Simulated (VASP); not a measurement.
Wanted: the native input for a VASP 6.6.1 run.

| Item | Value |
| --- | --- |
| Task | single point |
| Functional | PBE |
| Potentials or basis | VASP PAW PBE potentials, release 64 (Ge_d) |
| Cutoff | 500 eV |
| k mesh | 8 × 8 × 8 |
| Occupations | fermi-dirac, width 0.0612256 eV |
| Spin | no spin polarisation |
| Dipole correction | no |
| Further INCAR settings | ALGO = Normal; EDIFF = 1e-06; NBANDS = 21 |

The structure of Ge lies in POSCAR:

```
Ge
1.0
    0.0000000000      2.8810215319      2.8810215319
    2.8810215319      0.0000000000      2.8810215319
    2.8810215319      2.8810215319      0.0000000000
Ge
2
Direct
    0.0000000000      0.0000000000      0.0000000000
    0.2500000000      0.2500000000      0.2500000000
```

The input as run:

INCAR

```
SYSTEM = Ge
  ALGO = Normal
  EDIFF = 1E-6
  ENCUT = 500
  GGA = PE
  GGA_COMPAT = .False.
  ISIF = 2
  ISMEAR = -1
  LASPH = .True.
  LCHARG = .False.
  LREAL = .False.
  LWAVE = .False.
  NBANDS = 21
  NELM = 120
  PREC = Accurate
  SIGMA = 0.06122561905347299
```

KPOINTS

```
k-points
0
Gamma
  8 8 8
  0 0 0
```

Potentials or basis: VASP PAW PBE potentials, release 64 (Ge_d).

Run with:

```console
$ cat potpaw_PBE.64/Ge_d/POTCAR > POTCAR
$ mpirun -np 1 vasp_std > vasp.out
```

Results of the run:

- Pressure: -0.1 GPa
- Band gap on the k mesh: zero (filled and empty bands touch)

Caveat: semilocal functionals underestimate gaps, and a narrow one can read as zero.

Wall time 35 s on 1 thread of Intel Xeon 8481C (shared host), peak memory 0.17 GiB.
